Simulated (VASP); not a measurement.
# AlGaAs2 (R3m) in VASP: settings compared, part 2 of 3

VASP 6.6.1. Earlier steps stand in the parts before.

### 3 Single point, r2SCAN

This run uses another cell than the first one, of 22.83 Å³/atom.

The input, POSCAR:

```
AlGaAs2
1.0
    2.0065680412      1.1584925987      6.5461903522
   -2.0065680412      1.1584925987      6.5461903522
    0.0000000000     -2.3169851975      6.5461903522
Al Ga As
1 1 2
Direct
    0.9996710075      0.9996710075      0.9996710075
    0.5001871400      0.5001871400      0.5001871400
    0.1248638769      0.1248638769      0.1248638769
    0.6252789755      0.6252789755      0.6252789755
```

The input, INCAR.step1:

```
SYSTEM = AlGaAs2
PREC = Accurate
ENCUT = 520
ISMEAR = -1
SIGMA = 0.02
LREAL = .False.
LASPH = .True.
NELM = 80
NBANDS = 21
GGA = PE
ALGO = Normal
EDIFF = 1E-4
LWAVE = .True.
LCHARG = .False.
```

The input, INCAR.step2:

```
SYSTEM = AlGaAs2
PREC = Accurate
ENCUT = 520
EDIFF = 1E-6
ISMEAR = -1
SIGMA = 0.02
LREAL = .False.
LASPH = .True.
NELM = 80
ALGO = Normal
ISIF = 2
LWAVE = .False.
LCHARG = .True.
METAGGA = R2SCAN
LMIXTAU = .True.
LELF = .True.
LVHAR = .True.
NBANDS = 21
ISTART = 1
```

The input, KPOINTS:

```
regular mesh
0
Gamma
  6 6 6
  0 0 0
```

Potentials or basis: VASP PAW PBE potentials, release 64 (Al, Ga_d, As).

The run is started by

```console
> cat potpaw_PBE.64/Al/POTCAR potpaw_PBE.64/Ga_d/POTCAR potpaw_PBE.64/As/POTCAR > POTCAR
> cp INCAR.step1 INCAR
> mpirun -np 1 vasp_std > vasp.out
> cp INCAR.step2 INCAR
> mpirun -np 1 vasp_std > vasp.out
```

OUTCAR:

```text
SYSTEM = AlGaAs2
   PREC = Accurate
   ENCUT = 520
   EDIFF = 1E-6
   ISMEAR = -1
   LREAL = .False.
   LASPH = .True.
   NELM = 80
   ISIF = 2
   METAGGA = R2SCAN
   ISTART = 1

 ion  position               nearest neighbor table
   1  1.000  1.000  1.000-   4 2.45   4 2.45   4 2.45   3 2.46
   2  0.500  0.500  0.500-   4 2.46   3 2.46   3 2.46   3 2.46
   3  0.125  0.125  0.125-   1 2.46   2 2.46   2 2.46   2 2.46
   4  0.625  0.625  0.625-   1 2.45   1 2.45   1 2.45   2 2.46

  LATTYP: Found a trigonal (rhomboedric) cell.
 ALAT       =     6.9441362697
 COS(alpha) =     0.8330058306

  Lattice vectors:

 A1 = (   2.0065680412,   1.1584925987,   6.5461903522)
 A2 = (  -2.0065680412,   1.1584925987,   6.5461903522)
 A3 = (   0.0000000000,  -2.3169851975,   6.5461903522)

Analysis of symmetry for initial positions (statically):
=====================================================================
 Subroutine PRICEL returns:
 Original cell was already a primitive cell.

 Routine SETGRP: Setting up the symmetry group for a
 trigonal (rhombohedral) supercell.

 Subroutine GETGRP returns: Found  6 space group operations
 (whereof  6 operations were pure point group operations)
 out of a pool of 12 trial point group operations.

The static configuration has the point symmetry C_3v.

Analysis of symmetry for dynamics (positions and initial velocities):
=====================================================================
 Subroutine PRICEL returns:
 Original cell was already a primitive cell.

 Routine SETGRP: Setting up the symmetry group for a
 trigonal (rhombohedral) supercell.

 Subroutine GETGRP returns: Found  6 space group operations
 (whereof  6 operations were pure point group operations)
 out of a pool of 12 trial point group operations.

The dynamic configuration has the point symmetry C_3v.

 Subroutine INISYM returns: Found  6 space group operations
 (whereof  6 operations are pure point group operations),
 and found     1 'primitive' translations

----------------------------------------------------------------------------------------

                                     Primitive cell

  volume of cell :      91.3034

  direct lattice vectors                    reciprocal lattice vectors
     2.006568041  1.158492599  6.546190352     0.249181682  0.143865111  0.050920202
    -2.006568041  1.158492599  6.546190352    -0.249181682  0.143865111  0.050920202
     0.000000000 -2.316985198  6.546190352     0.000000000 -0.287730223  0.050920202

  length of vectors
     6.944136270  6.944136270  6.944136270     0.292201211  0.292201211  0.292201211

  position of ions in fractional coordinates (direct lattice)
     0.999671007  0.999671007  0.999671007
     0.500187140  0.500187140  0.500187140
     0.124863877  0.124863877  0.124863877
     0.625278976  0.625278976  0.625278976

  ion indices of the primitive-cell ions
   primitive index   ion index
                 1           1
                 2           2
                 3           3
                 4           4

----------------------------------------------------------------------------------------

 KPOINTS: regular mesh

Automatic generation of k-mesh.
 Grid dimensions read from file:
 generate k-points for:    6    6    6

 Generating k-lattice:

  Cartesian coordinates                     Fractional coordinates (reciprocal lattice)
     0.041530280  0.023977519  0.008486700     0.166666667  0.000000000  0.000000000
    -0.041530280  0.023977519  0.008486700     0.000000000  0.166666667  0.000000000
     0.000000000 -0.047955037  0.008486700    -0.000000000 -0.000000000  0.166666667

  Length of vectors
     0.048700202  0.048700202  0.048700202

  Shift w.r.t. Gamma in fractional coordinates (k-lattice)
     0.000000000  0.000000000  0.000000000

 Subroutine IBZKPT returns following result:
 ===========================================

 Found     32 irreducible k-points:

 Following reciprocal coordinates:
            Coordinates               Weight
  0.000000  0.000000  0.000000      1.000000
  0.166667 -0.000000 -0.000000      6.000000
  0.333333 -0.000000 -0.000000      6.000000
  0.500000 -0.000000 -0.000000      3.000000
  0.166667  0.166667 -0.000000      6.000000
  0.333333  0.166667 -0.000000     12.000000
[... 16 lines left out ...]
  0.500000  0.500000  0.166667      6.000000
 -0.333333  0.500000  0.166667     12.000000
 [... further k-points ...]
   k-points           NKPTS =     32   k-points in BZ     NKDIM =     32   number of bands    NBANDS=     21
   number of dos      NEDOS =    301   number of ions     NIONS =      4
   total plane-waves  NPLWV = 157464
   dimension x,y,z NGX =    54 NGY =   54 NGZ =   54
   dimension x,y,z NGXF=   108 NGYF=  108 NGZF=  108
   ions per type =               1   1   2
   NGX,Y,Z   is equivalent  to a cutoff of  12.93, 12.93, 12.93 a.u.
   NGXF,Y,Z  is equivalent  to a cutoff of  25.86, 25.86, 25.86 a.u.
 SYSTEM =  AlGaAs2
   PREC   = accura    normal or accurate (medium, high low for compatibility)
   ISTART =      1    job   : 0-new  1-cont  2-samecut
   ICHARG =      0    charge: 1-file 2-atom 10-const
   ISPIN  =      1    spin polarized calculation?
   LNONCOLLINEAR =      F non collinear calculations
   LSORBIT =      F    spin-orbit coupling
   LASPH  =      T    aspherical Exc in radial PAW
   ENCUT  =  520.0 eV  38.22 Ry    6.18 a.u.  12.91 12.91 12.91*2*pi/ulx,y,z
   NELM   =     80;   NELMIN=  2; NELMDL=  0     # of ELM steps
   EDIFF  = 0.1E-05   stopping-criterion for ELM
   LREAL  =      F    real-space projection
   EDIFFG = 0.1E-04   stopping-criterion for IOM
   NSW    =      0    number of steps for IOM
   IBRION =     -1    ionic relax: 0-MD 1-quasi-New 2-CG
   NFREE  =      0    steps in history (QN), initial steepest desc. (CG)
   ISIF   =      2    stress and relaxation
   ISYM   =      2    0-nonsym 1-usesym 2-fastsym
   POTIM  = 0.5000    time-step for ionic-motion
   TEBEG  =    0.0;   TEEND  =   0.0 temperature during run
   PSTRESS=    0.0 pullay stress
   NELECT =      26.0000    total number of electrons
   NUPDOWN=      -1.0000    fix difference up-down
   EMIN   =  10.00;   EMAX   =-10.00  energy-range for DOS
   EFERMI =   0.00;   METHOD = LEGACY
   ISMEAR =    -1;   SIGMA  =   0.02  broadening in eV -4-tet -1-fermi 0-gaus
   EFERMI_NEDOS =   21; number of points for ismear=-14 and -15
   IALGO  =     38    algorithm
   IMIX   =      4    mixing-type and parameters
     AMIX     =   0.40;   BMIX     =  1.00
     AMIX_MAG =   1.60;   BMIX_MAG =  1.00
  volume/ion in A,a.u.               =      22.83       154.04
  Fermi-wavevector in a.u.,A,eV,Ry     =   1.077053  2.035334 15.783335  1.160042
  Thomas-Fermi vector in A             =   2.212954
   LORBIT       =      0    0 simple, 1 ext, 2 COOP (PROOUT), +10 PAW based schemes
   METAGGA = R2SCAN    functional components
   LHFCALC =     F    Hartree Fock is set to
   AEXX    =    0.0000 exact exchange contribution
   IVDW    =     0    specifies the selected vdW correction
   LEPSILON=     F    determine dielectric tensor
   LRPA    =     F    only Hartree local field effects (RPA)
 non-spin polarized calculation
  energy-cutoff  :      520.00
  volume of cell :       91.30
 maximum number of plane-waves:      2484
 NGX is ok and might be reduce to    54
   NGX = 25   NGY = 25   NGZ = 25

 number of electron      26.0000001 magnetization

 Free energy of the ion-electron system (eV)
  ---------------------------------------------------
  ext. energy  EPLUGINS =         0.00000000
  ---------------------------------------------------
  free energy    TOTEN  =       -49.72605463 eV

  energy without entropy =      -49.72605463  energy(sigma->0) =      -49.72605463

 E-fermi :   4.0266     XC(G=0):  -9.8135

 val. band max:        3.6074629864   @ k =   0.0000   0.0000   0.0000
 cond. band min:       4.9310603934   @ k =   0.0000   0.0000   0.0000
 fundamental gap:      1.3235974069
 Fermi energy:         4.0265737093

 k-point     1 :       0.0000    0.0000    0.0000
  band No.  band energies     occupation
      1     -11.4485      2.00000
      2     -11.3937      2.00000
      3     -11.3937      2.00000
      4     -11.3205      2.00000
      5     -11.3205      2.00000
      6      -9.1217      2.00000
[... 550 lines left out ...]
      5     -11.3167      2.00000
      6      -7.3588      2.00000
[... 13 lines left out ...]
     20      11.9707      0.00000
     21      12.4903      0.00000

 [... further k-points ...]

------------------------ aborting loop because EDIFF is reached ----------------------------------------

  FORCE on cell =-STRESS in cart. coord.  units (eV):
  Direction    XX          YY          ZZ          XY          YZ          ZX
  --------------------------------------------------------------------------------------
  -------------------------------------------------------------------------------------
  Total        0.0183575      0.0183575      0.0100791     -0.0000000     -0.0000000      0.0000000
  in kB        0.3221340      0.3221340      0.1768657     -0.0000000     -0.0000000      0.0000000
  external PRESSURE =       0.2737112 kB  Pullay stress =       0.0000000 kB

 VOLUME and BASIS-vectors are now :
 -----------------------------------------------------------------------------
  energy-cutoff  :      520.00
  volume of cell :       91.30
      direct lattice vectors                 reciprocal lattice vectors
     2.006568041  1.158492599  6.546190352     0.249181682  0.143865111  0.050920202
    -2.006568041  1.158492599  6.546190352    -0.249181682  0.143865111  0.050920202
     0.000000000 -2.316985198  6.546190352     0.000000000 -0.287730223  0.050920202

 POSITION                                       TOTAL-FORCE (eV/Angst)
 -----------------------------------------------------------------------------------
      0.00000     -0.00000     19.63211         0.000000     -0.000000      0.000800
      0.00000     -0.00000      9.82296         0.000000     -0.000000      0.002353
      0.00000     -0.00000      2.45215         0.000000      0.000000     -0.013134
      0.00000     -0.00000     12.27959         0.000000     -0.000000      0.009981
 -----------------------------------------------------------------------------------
    total drift:                               -0.000000      0.000000      0.011015

  FREE ENERGIE OF THE ION-ELECTRON SYSTEM (eV)
  ---------------------------------------------------
  free  energy   TOTEN  =       -49.7260546295 eV

  energy  without entropy=      -49.7260546295  energy(sigma->0) =      -49.72605463
```

Run time: 6.4 min. Hardware: 1 thread of AMD EPYC 9R45 (Zen 5), shared host; peak memory 0.43 GiB.

What came out:

- Free energy: -49.7261 eV
- Pressure: 0.0 GPa
- Largest force: 0.013 eV/Å
- Band gap on the k mesh: 1.32 eV

Forces on the atoms (eV/Å):
```
Al   0.000  0.000  0.001
Ga   0.000  0.000  0.002
As   0.000  0.000 -0.013
As   0.000  0.000  0.010
```

Caveat: the PAW data sets were made with another functional, which shifts forces and pressure a little.

### 4 Relaxation of cell and atoms, PBEsol

This run uses another cell than the first one, of 23.60 Å³/atom.

The input, INCAR:

```
PREC     = Accurate       # precision mode
ENCUT    = 600            # plane-wave cutoff, eV
EDIFF    = 1E-7           # SCF threshold, eV
ISMEAR   = -1             # smearing method
SIGMA    = 0.02           # smearing width, eV
LREAL    = F              # projectors in reciprocal space
LASPH    = T              # aspherical terms in the spheres
NELM     = 100            # most SCF steps
ALGO     = Normal         # electronic algorithm
ISIF     = 3              # what is computed and relaxed
LWAVE    = F              # write WAVECAR
LCHARG   = F              # write CHGCAR
GGA      = PS             # functional
IBRION   = 2              # ionic algorithm
NSW      = 80             # ionic steps
EDIFFG   = -0.005         # ionic threshold
```

The input, KPOINTS:

```
Automatic mesh
0
Gamma
  6 6 6
```

The input, POSCAR:

```
AlGaAs2
1.0
    2.0292078568      1.1715637023      6.6171316505
   -2.0292078568      1.1715637023      6.6171316505
    0.0000000000     -2.3431274047      6.6171316505
Al Ga As
1 1 2
Direct
    0.9997140198      0.9997140198      0.9997140198
    0.5001120840      0.5001120840      0.5001120840
    0.1246794661      0.1246794661      0.1246794661
    0.6254954301      0.6254954301      0.6254954301
```

Potentials or basis: VASP PAW PBE potentials, release 64 (Al, Ga_d, As).

The run is started by

```console
> cat potpaw_PBE.64/Al/POTCAR potpaw_PBE.64/Ga_d/POTCAR potpaw_PBE.64/As/POTCAR > POTCAR
> mpirun -np 1 vasp_std > vasp.out
```

OUTCAR:

```text
PREC = Accurate
   ENCUT = 600
   EDIFF = 1E-7
   ISMEAR = -1
   LREAL = F
   LASPH = T
   NELM = 100
   ISIF = 3
   GGA = PS
   IBRION = 2
   NSW = 80
   EDIFFG = -0.005

 ion  position               nearest neighbor table
   1  1.000  1.000  1.000-   4 2.48   4 2.48   4 2.48   3 2.48
   2  0.500  0.500  0.500-   3 2.49   3 2.49   3 2.49   4 2.49
   3  0.125  0.125  0.125-   1 2.48   2 2.49   2 2.49   2 2.49
   4  0.625  0.625  0.625-   1 2.48   1 2.48   1 2.48   2 2.49

  LATTYP: Found a trigonal (rhomboedric) cell.
 ALAT       =     7.0197348465
 COS(alpha) =     0.8328749116

  Lattice vectors:

 A1 = (   2.0292078568,   1.1715637023,   6.6171316505)
 A2 = (  -2.0292078568,   1.1715637023,   6.6171316505)
 A3 = (   0.0000000000,  -2.3431274047,   6.6171316505)

Analysis of symmetry for initial positions (statically):
=====================================================================
[... 220 lines left out ...]
 fundamental gap:      0.8895964894
 Fermi energy:         4.2840023992

 k-point     1 :       0.0000    0.0000    0.0000
  band No.  band energies     occupation
      1     -10.7719      2.00000
      2     -10.7181      2.00000
      3     -10.7181      2.00000
      4     -10.6512      2.00000
      5     -10.6512      2.00000
      6      -8.5143      2.00000
[... 660 lines left out ...]
--------------------------------------- Ionic step        7  -------------------------------------------

 number of electron      25.9999997 magnetization

 Free energy of the ion-electron system (eV)
  ---------------------------------------------------
  ext. energy  EPLUGINS =         0.00000000
  ---------------------------------------------------
  free energy    TOTEN  =       -19.12653250 eV

  energy without entropy =      -19.12653250  energy(sigma->0) =      -19.12653250

 E-fermi :   4.1288     XC(G=0):  -9.4469

 val. band max:        3.7328900970   @ k =   0.0000   0.0000   0.0000
 cond. band min:       4.5390095476   @ k =   0.0000   0.0000   0.0000
 fundamental gap:      0.8061194505
 Fermi energy:         4.1287776075

 k-point     1 :       0.0000    0.0000    0.0000
  band No.  band energies     occupation
      1     -10.8757      2.00000
      2     -10.8240      2.00000
      3     -10.8240      2.00000
      4     -10.7595      2.00000
      5     -10.7595      2.00000
      6      -8.5495      2.00000
[... 502 lines left out ...]
  FREE ENERGIE OF THE ION-ELECTRON SYSTEM (eV)
  ---------------------------------------------------
  free  energy   TOTEN  =       -19.1265324952 eV

  energy  without entropy=      -19.1265324952  energy(sigma->0) =      -19.12653250

 reached required accuracy - stopping structural energy minimisation
```

OSZICAR:

```text
N       E                     dE             d eps       ncg     rms          rms(c)
DAV:   1     0.147402901831E+03    0.14740E+03   -0.12453E+04  1088   0.183E+03
DAV:   2    -0.510950309450E+01   -0.15251E+03   -0.14925E+03  1225   0.363E+02
DAV:   3    -0.191556707655E+02   -0.14046E+02   -0.13676E+02  1406   0.956E+01
[... 51 lines left out ...]
       N       E                     dE             d eps       ncg     rms          rms(c)
DAV:   1    -0.191265349502E+02   -0.80068E-05   -0.67766E-04  1445   0.193E-01    0.110E-02
DAV:   2    -0.191265337879E+02    0.11623E-05   -0.19071E-05  1408   0.466E-02    0.613E-03
DAV:   3    -0.191265325145E+02    0.12734E-05   -0.27983E-06  1610   0.204E-02    0.128E-03
DAV:   4    -0.191265324952E+02    0.19298E-07   -0.44624E-07  1212   0.597E-03
   7 F= -.19126532E+02 E0= -.19126532E+02  d E =-.548402E-05
```

Run time: 5.5 min. Hardware: 1 thread of AMD EPYC 9R45 (Zen 5), shared host; peak memory 0.47 GiB.

What came out:

- Free energy: -19.1265 eV
- Relaxed volume: 22.83 Å³/atom
- Relaxed cell: a = 6.942 Å, b = 6.942 Å, c = 6.942 Å, α = 33.61°, β = 33.61°, γ = 33.61°
- Space group after relaxing (to 0.1 Å): R3m (No. 160)
- Energy gained by relaxing: 5.5 meV/atom
- Ionic steps: 7
- Pressure after relaxing: 0.0 GPa
- Largest force after relaxing: 0.005 eV/Å
- Band gap on the k mesh: 0.81 eV

Forces on the atoms (eV/Å):
```
Al   0.000  0.000  0.005
Ga   0.000  0.000 -0.002
As   0.000  0.000 -0.001
As   0.000  0.000 -0.002
```

Step by step:
| step | energy change (eV) | largest force (eV/Å) | pressure (GPa) | volume (Å³) |
| --- | --- | --- | --- | --- |
| 1 | 0.0000 | 0.0794 | -2.18 | 94.39 |
| 2 | -0.0182 | 0.0440 | 1.00 | 90.08 |
| 3 | -0.0219 | 0.0553 | 0.02 | 91.29 |
| 4 | -0.0221 | 0.0233 | 0.01 | 91.30 |
| 5 | -0.0221 | 0.0091 | 0.01 | 91.31 |
| 6 | -0.0221 | 0.0087 | 0.00 | 91.31 |
| 7 | -0.0221 | 0.0046 | -0.01 | 91.31 |

Final structure:
```
Al Ga As
1.0
     2.00701    1.15875    6.54390
    -2.00701    1.15875    6.54390
     0.00000   -2.31750    6.54390
Al Ga As
1 1 2
Direct
  0.99971 0.99971 0.99971
  0.50011 0.50011 0.50011
  0.12504 0.12504 0.12504
  0.62514 0.62514 0.62514
```

Levels at points of the mesh, in eV from the valence-band top:
| k point | band 9 | band 10 | band 11 | band 12 | band 13 | band 14 | band 15 | band 16 | band 17 |
| --- | --- | --- | --- | --- | --- | --- | --- | --- | --- |
| (0.00, 0.00, 0.00) | -1.01 | -1.01 | -0.01 | 0.00 | 0.00 | 0.81 | 1.84 | 3.95 | 3.96 |
| (0.50, 0.00, 0.00) | -5.24 | -3.08 | -2.89 | -1.88 | -1.78 | 2.20 | 2.37 | 4.83 | 4.93 |
| (0.50, 0.50, 0.00) | -5.72 | -2.43 | -2.41 | -0.98 | -0.98 | 1.22 | 1.37 | 2.11 | 4.58 |
| (0.50, 0.50, 0.50) | -3.45 | -0.73 | -0.73 | -0.45 | -0.45 | 1.55 | 2.28 | 4.61 | 4.61 |

Caveat: the PAW data sets were made with another functional, which shifts forces and pressure a little. A k mesh can miss the band edges.

[end of part 2 of 3]
